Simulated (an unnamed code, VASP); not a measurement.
## YCdC4N4: VASP beside the unnamed code

The input INCAR:

```
SYSTEM = YCdC4N4
PREC     = Accurate       ! precision mode
ENCUT    = 520            ! plane-wave cutoff, eV
EDIFF    = 1E-7           ! SCF threshold, eV
ISMEAR   = 0              ! smearing method
SIGMA    = 0.1            ! smearing width, eV
LREAL    = .FALSE.        ! projectors in reciprocal space
LASPH    = .TRUE.         ! aspherical terms in the spheres
NELM     = 60             ! most SCF steps
ALGO     = Normal         ! electronic algorithm
ISIF     = 2              ! what is computed and relaxed
LWAVE    = .FALSE.        ! write WAVECAR
LCHARG   = .TRUE.         ! write CHGCAR
GGA      = PE             ! functional
LELF     = .TRUE.         ! ELF
LVHAR    = .TRUE.       
NBANDS   = 40             ! bands
```

KPOINTS

```
regular mesh
0
G
  4 4 4
  0 0 0
```

Contents of POSCAR:

```
YCdC4N4
1.0
    6.2134436000      0.0000000000      0.0000000000
    0.0000000000      6.2134436000      0.0000000000
    0.0000000000      0.0000000000      6.2134436000
Y Cd C N
1 1 4 4
Direct
    0.5000000000      0.5000000000      0.5000000000
    0.0000000000      0.0000000000      0.0000000000
    0.1859319800      0.1859319800      0.1859319800
    0.1859319800      0.8140680200      0.8140680200
    0.8140680200      0.1859319800      0.8140680200
    0.8140680200      0.8140680200      0.1859319800
    0.2946478300      0.2946478300      0.2946478300
    0.2946478300      0.7053521700      0.7053521700
    0.7053521700      0.2946478300      0.7053521700
    0.7053521700      0.7053521700      0.2946478300
```

Input for the unnamed code:

```yaml
crystal:
  lattice:
    - [6.2134436, 0.0, 0.0]
    - [0.0, 6.2134436, 0.0]
    - [0.0, 0.0, 6.2134436]
  atoms:
    - { symbol: "Y", position: [0.5, 0.5, 0.5] }
    - { symbol: Cd, position: [0.0, 0.0, 0.0] }
    - { symbol: C, position: [0.18593198, 0.18593198, 0.18593198] }
    - { symbol: C, position: [0.18593198, 0.81406802, 0.81406802] }
    - { symbol: C, position: [0.81406802, 0.18593198, 0.81406802] }
    - { symbol: C, position: [0.81406802, 0.81406802, 0.18593198] }
    - { symbol: "N", position: [0.29464783, 0.29464783, 0.29464783] }
    - { symbol: "N", position: [0.29464783, 0.70535217, 0.70535217] }
    - { symbol: "N", position: [0.70535217, 0.29464783, 0.70535217] }
    - { symbol: "N", position: [0.70535217, 0.70535217, 0.29464783] }
basis:
  ecutwfc: 420
kpoints:
  mp_grid: { grid: [4, 4, 4] }
hamiltonian:
  xc: pbe
scf:
  occupations: { method: gaussian, width: 0.1 }
  lower_state_search: "off"
output:
  forces: true
  stress: true
  eigenvalues: true
```

Alike in both runs: task single point; functional PBE; k mesh 4 × 4 × 4; occupations gaussian, width 0.1 eV; no spin polarisation.

```csv
,VASP,unnamed code
version,VASP 6.6.1,unnamed code
potentials or method,"VASP PAW PBE potentials, release 64 (Y_sv, Cd, C, N)","scalar-relativistic, plane waves, PAW"
plane-wave cutoff (eV),520,420
valence electrons in the cell,59,67
```

The unnamed code gave:

```
gap on the k mesh at the Fermi level (eV) : none
pressure (GPa)                            : 7.5
rms of the force components (eV/Å)        : 0.712
```

Task: Estimate VASP's values.

Result: gap on the k mesh at the Fermi level (eV): none; pressure (GPa): 8.0; rms of the force components (eV/Å): 0.649.

Atom by atom the forces differ by 0.169 eV/Å (rms over components). A gap of «none» marks a metal or a gap that the smearing closes. VASP's potentials hold 59 valence electrons a cell and the unnamed code's 67, so a difference there can come from the potentials and not from the codes.

Noted on VASP's run: the standard files for N, O and F lose accuracy on very short bonds.

Run times:

- unnamed code: 4.7 s of wall time on 1 thread of an Intel Xeon 6975P-C (Granite Rapids), started by `dft run input.yaml --threads 1 --pin off --max-ram 2560MiB --backend cpu --events-out ev --progress --plain --runs-dir out`.

Each time is that of a single run on a host shared with other jobs, which can slow it. A run may also have computed things that aren't shown. The unnamed code was a development build.
